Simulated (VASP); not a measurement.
A run of VASP 6.6.1:

The input INCAR:

```
SYSTEM = Nb3GaSe2
ALGO = Normal ; EDIFF = 1E-7
EDIFFG = -0.04 ; ENCUT = 600
GGA = PE ; IBRION = 2
ISIF = 3 ; ISMEAR = 0
LASPH = .True. ; LCHARG = .False.
LREAL = .False. ; LWAVE = .False.
NELM = 60 ; NSW = 90
PREC = Accurate ; SIGMA = 0.1
```

File KPOINTS:

```
k-points
0
Gamma
  6 6 2
  0 0 0
```

File POSCAR:

```
Nb3GaSe2
1.0
    3.4564512000      0.0000000000      0.0000000000
    0.0000000000      3.4564512000      0.0000000000
    0.0000000000      0.0000000000     12.8621447500
Nb Ga Se
3 1 2
Direct
    0.0000000000      0.0000000000      0.6647679800
    0.0000000000      0.0000000000      0.3352320200
    0.5000000000      0.5000000000      0.5000000000
    0.0000000000      0.0000000000      0.0000000000
    0.5000000000      0.5000000000      0.8681410000
    0.5000000000      0.5000000000      0.1318590000
```

Potentials or basis: VASP PAW PBE potentials, release 64 (Nb_sv, Ga_d, Se).

Command:

```console
$ cat potpaw_PBE.64/Nb_sv/POTCAR potpaw_PBE.64/Ga_d/POTCAR potpaw_PBE.64/Se/POTCAR > POTCAR
$ mpirun -np 1 vasp_std > vasp.out
```

Hardware: 1 thread of Intel(R) Xeon(R) 6975P-C (Granite Rapids), on a shared host.

How long does it take, and how much memory?

Run time: 29 min on 1 thread of Intel(R) Xeon(R) 6975P-C (Granite Rapids) (shared host), peak memory 0.39 GiB. Counts: scf iterations 293, k points 20, ion steps 23.
